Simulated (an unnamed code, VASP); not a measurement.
## One calculation of Hf6Al2O15, two programs

The input POSCAR:

```
Hf6Al2O15
1.0
    7.1160386600      7.1160386600      0.0000000000
   -3.5580193300      3.5580193300      0.0000000000
    0.0000000000      0.0000000000      5.1718612100
Al Hf O
2 6 15
Direct
    0.0000000000      0.5000000000      0.5000000000
    0.2500000000      0.0000000000      0.5000000000
    0.5000000000      0.5000000000      0.5000000000
    0.7500000000      0.0000000000      0.5000000000
    0.0000000000      0.0000000000      0.0000000000
    0.5000000000      0.0000000000      0.0000000000
    0.2500000000      0.5000000000      0.0000000000
    0.7500000000      0.5000000000      0.0000000000
    0.6250000000      0.2500000000      0.6972078800
    0.3750000000      0.7500000000      0.6972078800
    0.8750000000      0.7500000000      0.6972078800
    0.1250000000      0.7500000000      0.8027921200
    0.6250000000      0.7500000000      0.8027921200
    0.3750000000      0.2500000000      0.8027921200
    0.8750000000      0.2500000000      0.8027921200
    0.1250000000      0.7500000000      0.3027921200
    0.6250000000      0.7500000000      0.3027921200
    0.3750000000      0.2500000000      0.3027921200
    0.8750000000      0.2500000000      0.3027921200
    0.1250000000      0.2500000000      0.1972078800
    0.6250000000      0.2500000000      0.1972078800
    0.3750000000      0.7500000000      0.1972078800
    0.8750000000      0.7500000000      0.1972078800
```

INCAR.step1

```
SYSTEM = Hf6Al2O15
ALGO = Normal ; EDIFF = 1E-4
ENCUT = 520 ; GGA = PE
ISMEAR = 0 ; KPAR = 4
LASPH = .True. ; LCHARG = .False.
LREAL = Auto ; LWAVE = .True.
NBANDS = 95 ; NELM = 60
PREC = Accurate ; SIGMA = 0.1
```

Contents of INCAR.step2:

```
SYSTEM = Hf6Al2O15
ALGO = Normal ; EDIFF = 1E-6
ENCUT = 520 ; ISIF = 2
ISMEAR = 0 ; ISTART = 1
KPAR = 4 ; LASPH = .True.
LCHARG = .False. ; LMIXTAU = .True.
LREAL = Auto ; LWAVE = .False.
METAGGA = R2SCAN ; NBANDS = 95
NELM = 60 ; PREC = Accurate
SIGMA = 0.1
```

Contents of KPOINTS:

```
k-points
0
Gamma
  2 4 4
  0 0 0
```

Input for the unnamed code:

```yaml
crystal:
  lattice:
    - [7.11603866, 7.11603866, 0.0]
    - [-3.55801933, 3.55801933, 0.0]
    - [0.0, 0.0, 5.17186121]
  atoms:
    - { symbol: Al, position: [0.0, 0.5, 0.5] }
    - { symbol: Hf, position: [0.5, 0.5, 0.5] }
    - { symbol: Al, position: [0.25, 0.0, 0.5] }
    - { symbol: Hf, position: [0.75, 0.0, 0.5] }
    - { symbol: Hf, position: [0.0, 0.0, 0.0] }
    - { symbol: Hf, position: [0.5, 0.0, 0.0] }
    - { symbol: Hf, position: [0.25, 0.5, 0.0] }
    - { symbol: Hf, position: [0.75, 0.5, 0.0] }
    - { symbol: O, position: [0.625, 0.25, 0.69720788] }
    - { symbol: O, position: [0.375, 0.75, 0.69720788] }
    - { symbol: O, position: [0.875, 0.75, 0.69720788] }
    - { symbol: O, position: [0.125, 0.75, 0.80279212] }
    - { symbol: O, position: [0.625, 0.75, 0.80279212] }
    - { symbol: O, position: [0.375, 0.25, 0.80279212] }
    - { symbol: O, position: [0.875, 0.25, 0.80279212] }
    - { symbol: O, position: [0.125, 0.75, 0.30279212] }
    - { symbol: O, position: [0.625, 0.75, 0.30279212] }
    - { symbol: O, position: [0.375, 0.25, 0.30279212] }
    - { symbol: O, position: [0.875, 0.25, 0.30279212] }
    - { symbol: O, position: [0.125, 0.25, 0.19720788] }
    - { symbol: O, position: [0.625, 0.25, 0.19720788] }
    - { symbol: O, position: [0.375, 0.75, 0.19720788] }
    - { symbol: O, position: [0.875, 0.75, 0.19720788] }
basis:
  ecutwfc: 500
kpoints:
  mp_grid: { grid: [2, 4, 4] }
hamiltonian:
  xc: r2scan
  pseudopotentials: { kind: paw, paw: { folder: soft_1 } }
scf:
  occupations: { method: gaussian, width: 0.1 }
output:
  forces: true
  stress: true
  eigenvalues: true
```

Alike in both runs: task single point; functional r2SCAN; k mesh 2 × 4 × 4; occupations gaussian, width 0.1 eV; no spin polarisation.

|  | VASP | unnamed code |
| --- | --- | --- |
| version | VASP 6.6.1 | unnamed code |
| potentials or method | VASP PAW PBE potentials, release 64 (Al, Hf_pv, O) | scalar-relativistic, plane waves, PAW |
| plane-wave cutoff (eV) | 520 | 500 |
| valence electrons in the cell | 156 | 252 |

The unnamed code gave:

| Item | Value |
| --- | --- |
| gap on the k mesh at the Fermi level (eV) | 0.78 |
| least direct gap on the mesh (eV) | 0.82 |
| pressure (GPa) | -5.8 |
| rms of the force components (eV/Å) | 1.356 |

Task: What did VASP give for the same quantities?

Result: gap on the k mesh at the Fermi level (eV): 0.74; least direct gap on the mesh (eV): 0.77; pressure (GPa): -8.5; rms of the force components (eV/Å): 1.352.

VASP's potentials were made for PBE, not for r2SCAN. VASP's potentials hold 156 valence electrons a cell and the unnamed code's 252, so a difference there can come from the potentials and not from the codes.

Neither program's run includes spin-orbit coupling.

Time and hardware:

- unnamed code: 26 s of wall time on 8 threads of an Intel Xeon Platinum 8259CL (Skylake/Cascade Lake), started by `dft run input.yaml --threads 8 --pin off --max-ram 24576MiB --backend cpu --events-out ev --progress --plain --runs-dir out`.

Each run was timed once on a shared host, so it is rough. A run may also have computed things that aren't shown. The unnamed code was a development build. These times show the scale of the cost.
